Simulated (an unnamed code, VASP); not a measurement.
# One calculation of NbCd3, two programs

```
CELL_PARAMETERS angstrom
4.21500 0.00000 0.00000
0.00000 4.21500 0.00000
0.00000 0.00000 4.21500
ATOMIC_POSITIONS crystal
Cd 0.50919 0.49639 0.98110
Cd 0.49184 0.00291 0.49874
Cd 0.00175 0.49767 0.50851
Nb 0.00896 0.99244 0.99268
```

Change from the starting cell: atoms moved at random, drawn with an rms of 0.05 Å.

Alike in both runs: task single point; functional PBE; k mesh 6 × 6 × 6; occupations fermi-dirac, width 0.05 eV; no spin polarisation.

|  | VASP | unnamed code |
| --- | --- | --- |
| version | VASP 6.6.1 | unnamed code |
| potentials or method | VASP PAW PBE potentials, release 64 (Cd, Nb_sv) | unnamed-code PAW |
| plane-wave cutoff (eV) | 520 | 420 |
| valence electrons in the cell | 49 | 73 |

|  | VASP | unnamed code | unnamed code less VASP |
| --- | --- | --- | --- |
| gap on the k mesh at the Fermi level (eV) | none | none | - |
| pressure (GPa) | 8.2 | 7.6 | -0.54 |
| traceless stress, the component that is largest in VASP (GPa) | -0.19 | -0.18 | +0.006 |
| rms of the force components (eV/Å) | 0.334 | 0.327 | -0.0071 |

Atom by atom the forces differ by 0.007 eV/Å (rms over components). A gap of «none» marks a metal or a gap that the smearing closes. The functional is the same, so the differences come from potentials, cutoffs and numerics. VASP's potentials hold 49 valence electrons a cell and the unnamed code's 73, so a difference there can come from the potentials and not from the codes.

Time and hardware:

- unnamed code: 14 s of wall time on 2 threads of an Intel Xeon at 2.7 GHz, started by `dft run input.yaml --threads 2 --pin off --max-ram 5120MiB --backend cpu --events-out ev --progress --plain --runs-dir out`.

Each time is that of a single run on a shared host, so it is rough. A time includes anything else that the run computed. The unnamed code was a development build.
